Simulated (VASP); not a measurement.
Here is a VASP 6.6.1 calculation.

INCAR

```
SYSTEM = P
PREC = Accurate
ENCUT = 500
EDIFF = 1E-6
ISMEAR = 0
SIGMA = 0.1
LREAL = .FALSE.
LASPH = .TRUE.
NELM = 120
ALGO = Normal
ISIF = 2
LWAVE = .FALSE.
LCHARG = .FALSE.
GGA = PS
IVDW = 12
NBANDS = 8
GGA_COMPAT = .FALSE.
```

The input KPOINTS:

```
Automatic mesh
0
G
  28 28 28
  0 0 0
```

POSCAR

```
P
1.0
    1.8984925543      0.0000000000      0.0000000000
    0.0000000000      1.8984925543      0.0000000000
    0.0000000000      0.0000000000      1.8984925543
P
1
Direct
    0.0000000000      0.0000000000      0.0000000000
```

Potentials or basis: VASP PAW PBE potentials, release 64 (P).

Command:

```bash
$ cat potpaw_PBE.64/P/POTCAR > POTCAR
$ mpirun -np 1 vasp_std > vasp.out
```

Question: Estimate the dispersion energy per atom.

Answer: -0.840 eV.

Question: What does it give for the band gap on the k mesh?

Answer: Zero (an odd number of electrons rules out a gap without spin polarisation).

Question: Estimate the pressure.

Answer: 398.3 GPa.

Caveat: the cell stands under pressure; the PAW data sets were made with another functional, which shifts forces and pressure a little; an odd number of electrons without spin polarisation forces a metal; a magnetic or distorted state may lie lower.

The PBEsol+D3(BJ) single point behind this took 13 s of wall time on one MPI rank of Intel Xeon (Emerald Rapids). The host was shared with other jobs, which can slow a run.
